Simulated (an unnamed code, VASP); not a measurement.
**Two plane-wave programs on PbI2**

```
Pb I
1.0
     4.54521    0.00000    0.00000
    -2.27261    3.93627    0.00000
     0.00000    0.00000    7.06515
Pb I
1 2
Direct
  0.00000 0.00000 0.00000
  0.33333 0.66667 0.26325
  0.66667 0.33333 0.73675
```

Alike in both runs: functional PBEsol; k mesh 9 × 9 × 4; occupations gaussian, width 0.02 eV; no spin polarisation.

The unnamed code relaxed the structure, and its values are those at the end. VASP's run is a single point on that final structure, the one shown.

|  | VASP | unnamed code |
| --- | --- | --- |
| version | VASP 6.6.1 | unnamed code |
| potentials or method | VASP PAW PBE potentials, release 64 (Pb_d, I) | scalar-relativistic, plane waves, PAW |
| plane-wave cutoff (eV) | 500 | 420 |
| valence electrons in the cell | 28 | 48 |

|  | VASP | unnamed code | unnamed code less VASP |
| --- | --- | --- | --- |
| gap on the k mesh at the Fermi level (eV) | 2.15 | 2.15 | +0.002 |
| least direct gap on the mesh (eV) | 2.15 | 2.15 | +0.002 |
| pressure (GPa) | 0.0 | 0.0 | 0.00 |

VASP's potentials were made for PBE, not for PBEsol. With one functional, cell and mesh, what is left measures potentials, basis and numerics. VASP's potentials hold 28 valence electrons a cell and the unnamed code's 48, so a difference there can come from the potentials and not from the codes.

Spin-orbit coupling is off throughout.

Time and hardware:

|  | unnamed code | VASP |
| --- | --- | --- |
| wall time | 21 s | not given |
| run on | 2 threads | 1 core |
| processor | Arm Neoverse V2 | Intel Xeon 6975P-C (Granite Rapids) |
| launch command | `dft run input.yaml --threads 2 --pin off --max-ram 5120MiB --backend cpu --events-out ev --progress --plain --runs-dir out` | `mpirun -np 1 vasp_std > vasp.out` |

Each run was timed once on a shared host, so it is rough. The unnamed code's time covers its whole relaxation, of 4 steps. The unnamed code was a development build.
